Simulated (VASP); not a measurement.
# InSb in VASP: a series of runs, part 2 of 3

VASP 6.6.1. The steps go on from the part before.

## Step 3: Single point, PBE+D3(BJ)

This run uses another cell than the first one.

INCAR

```
SYSTEM = InSb
PREC = Accurate
ENCUT = 400
EDIFF = 1E-6
ISMEAR = 0
SIGMA = 0.02
LREAL = .False.
LASPH = .True.
NELM = 120
ALGO = Normal
ISIF = 2
LWAVE = .False.
LCHARG = .False.
LDIPOL = .True.
IDIPOL = 3
DIPOL = 0.5 0.5 0.500
GGA = PE
IVDW = 12
NBANDS = 16
GGA_COMPAT = .False.
NELMDL = -8
```

KPOINTS

```
regular mesh
0
Gamma
  9 9 1
  0 0 0
```

POSCAR

```
InSb
1.0
    4.4300000000      0.0000000000      0.0000000000
   -2.2150000000      3.8364925388      0.0000000000
    0.0000000000      0.0000000000     28.0000000000
In Sb
1 1
Direct
    0.3333333333      0.6666666667      0.5207500000
    0.6666666667      0.3333333333      0.4792500000
```

Potentials or basis: VASP PAW PBE potentials, release 64 (In_d, Sb).

The run is started by

```
> cat potpaw_PBE.64/In_d/POTCAR potpaw_PBE.64/Sb/POTCAR > POTCAR
> mpirun -np 1 vasp_std > vasp.out
```

OUTCAR:

```text
SYSTEM = InSb
   PREC = Accurate
   ENCUT = 400
   EDIFF = 1E-6
   ISMEAR = 0
   LREAL = .False.
   LASPH = .True.
   NELM = 120
   ISIF = 2
   GGA = PE
   IVDW = 12
   NELMDL = -8
 IVDW          = 12

 ion  position               nearest neighbor table
   1  0.333  0.667  0.521-   2 2.81   2 2.81   2 2.81
   2  0.667  0.333  0.479-   1 2.81   1 2.81   1 2.81

  LATTYP: Found a hexagonal cell.
 ALAT       =     4.4300000000
 C/A-ratio  =     6.3205417607

  Lattice vectors:

 A1 = (   4.4300000000,   0.0000000000,   0.0000000000)
 A2 = (  -2.2150000000,   3.8364925388,   0.0000000000)
 A3 = (   0.0000000000,   0.0000000000,  28.0000000000)

Analysis of symmetry for initial positions (statically):
=====================================================================
 Subroutine PRICEL returns:
 Original cell was already a primitive cell.

 Routine SETGRP: Setting up the symmetry group for a
 hexagonal supercell.

 Subroutine GETGRP returns: Found  6 space group operations
 (whereof  6 operations were pure point group operations)
 out of a pool of 24 trial point group operations.

The static configuration has the point symmetry C_3v.

Analysis of symmetry for dynamics (positions and initial velocities):
=====================================================================
 Subroutine PRICEL returns:
 Original cell was already a primitive cell.

 Routine SETGRP: Setting up the symmetry group for a
 hexagonal supercell.

 Subroutine GETGRP returns: Found  6 space group operations
 (whereof  6 operations were pure point group operations)
 out of a pool of 24 trial point group operations.

The dynamic configuration has the point symmetry C_3v.

 Subroutine INISYM returns: Found  6 space group operations
 (whereof  6 operations are pure point group operations),
 and found     1 'primitive' translations

----------------------------------------------------------------------------------------

                                     Primitive cell

  volume of cell :     475.8785

  direct lattice vectors                    reciprocal lattice vectors
     4.430000000  0.000000000  0.000000000     0.225733634  0.130327375  0.000000000
    -2.215000000  3.836492539  0.000000000     0.000000000  0.260654749  0.000000000
     0.000000000  0.000000000 28.000000000     0.000000000  0.000000000  0.035714286

  length of vectors
     4.430000000  4.430000000 28.000000000     0.260654749  0.260654749  0.035714286

  position of ions in fractional coordinates (direct lattice)
     0.333333333  0.666666667  0.520750000
     0.666666667  0.333333333  0.479250000

  ion indices of the primitive-cell ions
   primitive index   ion index
                 1           1
                 2           2

----------------------------------------------------------------------------------------

 KPOINTS: regular mesh

Automatic generation of k-mesh.
 Grid dimensions read from file:
 generate k-points for:    9    9    1

 Generating k-lattice:

  Cartesian coordinates                     Fractional coordinates (reciprocal lattice)
     0.025081515  0.014480819  0.000000000     0.111111111 -0.000000000  0.000000000
[... 25 lines left out ...]
  0.222222  0.222222  0.000000      6.000000
  0.333333  0.222222  0.000000     12.000000
  0.333333  0.333333  0.000000      2.000000
   k-points           NKPTS =     12   k-points in BZ     NKDIM =     12   number of bands    NBANDS=     16
   number of dos      NEDOS =    301   number of ions     NIONS =      2
   total plane-waves  NPLWV = 172800
   dimension x,y,z NGX =    30 NGY =   30 NGZ =  192
   dimension x,y,z NGXF=    60 NGYF=   60 NGZF=  384
   ions per type =               1   1
   NGX,Y,Z   is equivalent  to a cutoff of  11.26, 11.26, 11.40 a.u.
   NGXF,Y,Z  is equivalent  to a cutoff of  22.52, 22.52, 22.80 a.u.
 SYSTEM =  InSb
   PREC   = accura    normal or accurate (medium, high low for compatibility)
   ISTART =      0    job   : 0-new  1-cont  2-samecut
   ICHARG =      2    charge: 1-file 2-atom 10-const
   ISPIN  =      1    spin polarized calculation?
   LNONCOLLINEAR =      F non collinear calculations
   LSORBIT =      F    spin-orbit coupling
   LASPH  =      T    aspherical Exc in radial PAW
   ENCUT  =  400.0 eV  29.40 Ry    5.42 a.u.   7.22  7.22 45.66*2*pi/ulx,y,z
   NELM   =    120;   NELMIN=  2; NELMDL= -8     # of ELM steps
   EDIFF  = 0.1E-05   stopping-criterion for ELM
   LREAL  =      F    real-space projection
   EDIFFG = 0.1E-04   stopping-criterion for IOM
   NSW    =      0    number of steps for IOM
   IBRION =     -1    ionic relax: 0-MD 1-quasi-New 2-CG
   NFREE  =      0    steps in history (QN), initial steepest desc. (CG)
   ISIF   =      2    stress and relaxation
   ISYM   =      2    0-nonsym 1-usesym 2-fastsym
   POTIM  = 0.5000    time-step for ionic-motion
   TEBEG  =    0.0;   TEEND  =   0.0 temperature during run
   PSTRESS=    0.0 pullay stress
   NELECT =      18.0000    total number of electrons
   NUPDOWN=      -1.0000    fix difference up-down
   EMIN   =  10.00;   EMAX   =-10.00  energy-range for DOS
   EFERMI =   0.00;   METHOD = LEGACY
   ISMEAR =     0;   SIGMA  =   0.02  broadening in eV -4-tet -1-fermi 0-gaus
   EFERMI_NEDOS =   21; number of points for ismear=-14 and -15
   IALGO  =     38    algorithm
   IMIX   =      4    mixing-type and parameters
     AMIX     =   0.40;   BMIX     =  1.00
     AMIX_MAG =   1.60;   BMIX_MAG =  1.00
  volume/ion in A,a.u.               =     237.94      1605.69
  Fermi-wavevector in a.u.,A,eV,Ry     =   0.549541  1.038482  4.108899  0.301996
  Thomas-Fermi vector in A             =   1.580717
   LORBIT       =      0    0 simple, 1 ext, 2 COOP (PROOUT), +10 PAW based schemes
   GGA     = PE    functional components
   LHFCALC =     F    Hartree Fock is set to
   AEXX    =    0.0000 exact exchange contribution
   IVDW    =    12    specifies the selected vdW correction
   LEPSILON=     F    determine dielectric tensor
   LRPA    =     F    only Hartree local field effects (RPA)
 non-spin polarized calculation
 Gauss-broadening in eV      SIGMA  =   0.02
  energy-cutoff  :      400.00
  volume of cell :      475.88
 maximum number of plane-waves:      8685
 NGX is ok and might be reduce to    30
   NGX = 15   NGY = 15   NGZ = 91

 dipolmoment           0.000000      0.000000      0.000001 electrons x Angstroem

 number of electron      17.9999983 magnetization

 dipolmoment           0.000000      0.000000     -0.094728 electrons x Angstroem

 Free energy of the ion-electron system (eV)
  ---------------------------------------------------
  ext. energy  EPLUGINS =         0.00000000
  ---------------------------------------------------
  free energy    TOTEN  =        -5.96365075 eV

  energy without entropy =       -5.96364745  energy(sigma->0) =       -5.96364910

 E-fermi :  -2.4165     XC(G=0):  -1.7049

 val. band max:       -2.4618146277   @ k =   0.0000   0.0000   0.0000
 cond. band min:      -2.3712203315   @ k =   0.3333   0.3333   0.0000
 fundamental gap:      0.0905942962
 Fermi energy:        -2.4165175349

 k-point     1 :       0.0000    0.0000    0.0000
  band No.  band energies     occupation
      1     -17.1998      2.00000
      2     -17.1584      2.00000
      3     -17.1584      2.00000
      4     -17.0452      2.00000
      5     -17.0452      2.00000
      6     -12.4727      2.00000
[... 205 lines left out ...]
      3     -17.1657      2.00000
      4     -17.0483      2.00000
      5     -17.0210      2.00000
      6     -10.9306      2.00000
[... 8 lines left out ...]
     15       3.6092      0.00000
     16       4.0391      0.00000

------------------------ aborting loop because EDIFF is reached ----------------------------------------

 vacuum level on the upper side and lower side of the slab       (xc-potential included)        -0.499         0.488

 Edisp (eV)   -0.31312

 E8    (eV) :    -0.1610

  FORCE on cell =-STRESS in cart. coord.  units (eV):
  Direction    XX          YY          ZZ          XY          YZ          ZX
  --------------------------------------------------------------------------------------
  -------------------------------------------------------------------------------------
  Total       1.09606     1.09606    -0.94220    -0.00000     0.00000     0.00000
  in kB       3.69019     3.69019    -3.17218    -0.00000     0.00000     0.00000
  external pressure =        1.40 kB  Pullay stress =        0.00 kB

 VOLUME and BASIS-vectors are now :
 -----------------------------------------------------------------------------
  energy-cutoff  :      400.00
  volume of cell :      475.88
      direct lattice vectors                 reciprocal lattice vectors
     4.430000000  0.000000000  0.000000000     0.225733634  0.130327375  0.000000000
    -2.215000000  3.836492539  0.000000000     0.000000000  0.260654749  0.000000000
     0.000000000  0.000000000 28.000000000     0.000000000  0.000000000  0.035714286

 POSITION                                       TOTAL-FORCE (eV/Angst)
 -----------------------------------------------------------------------------------
     -0.00000      2.55766     14.58100        -0.000000     -0.000000     -0.795639
      2.21500      1.27883     13.41900         0.000000      0.000000      0.795639
 -----------------------------------------------------------------------------------
    total drift:                               -0.000000      0.000000     -0.000847

  FREE ENERGIE OF THE ION-ELECTRON SYSTEM (eV)
  ---------------------------------------------------
  free  energy   TOTEN  =        -6.2767701757 eV

  energy  without entropy=       -6.2767668775  energy(sigma->0) =       -6.27676853

 vacuum level on the upper side and lower side of the slab         0.767         1.777
```

OSZICAR:

```text
N       E                     dE             d eps       ncg     rms          rms(c)
DAV:   1     0.898327754797E+02    0.89833E+02   -0.55538E+03   472   0.598E+02
DAV:   2     0.902063019284E-01   -0.89743E+02   -0.88373E+02   456   0.191E+02
DAV:   3    -0.611445267659E+01   -0.62047E+01   -0.61863E+01   488   0.576E+01
[... 18 lines left out ...]
DAV:  22    -0.596362276736E+01   -0.27401E-04   -0.83662E-07   392   0.425E-03    0.872E-04
DAV:  23    -0.596364281188E+01   -0.20045E-04   -0.84210E-07   424   0.248E-03    0.356E-04
DAV:  24    -0.596364770881E+01   -0.48969E-05   -0.12492E-07   376   0.126E-03    0.272E-04
DAV:  25    -0.596365011548E+01   -0.24067E-05   -0.39657E-08   392   0.773E-04    0.120E-04
DAV:  26    -0.596365075277E+01   -0.63730E-06   -0.95615E-09   368   0.519E-04
   1 F= -.62767702E+01 E0= -.62767685E+01  d E =-.329820E-05
```

Run time: 2.2 min. Hardware: 1 thread of Intel Xeon (Emerald Rapids), shared host; peak memory 0.42 GiB.

Results:

| Item | Value |
| --- | --- |
| Free energy | -6.2768 eV |
| Largest force | 0.796 eV/Å |
| Band gap on the k mesh | 0.09 eV (least direct gap 0.78 eV) |
| Dispersion energy per atom | -0.157 eV |

Forces in eV/Å, atoms in the order of the input:
```
In   0.000  0.000 -0.796
Sb   0.000  0.000  0.796
```

Levels at points of the mesh, in eV from the valence-band top:
| k point | band 6 | band 7 | band 8 | band 9 | band 10 | band 11 | band 12 | band 13 |
| --- | --- | --- | --- | --- | --- | --- | --- | --- |
| (0.00, 0.00, 0.00) | -10.01 | -3.69 | 0.00 | 0.00 | 0.78 | 1.76 | 3.27 | 3.68 |

Caveat: semilocal functionals underestimate gaps, and a narrow one can read as zero; spin-orbit coupling is left out, which moves the levels of the heavy elements.

(Part 2 of 3 ends here.)

The gap in the log of VASP goes by the Fermi energy; the results here count the filled bands.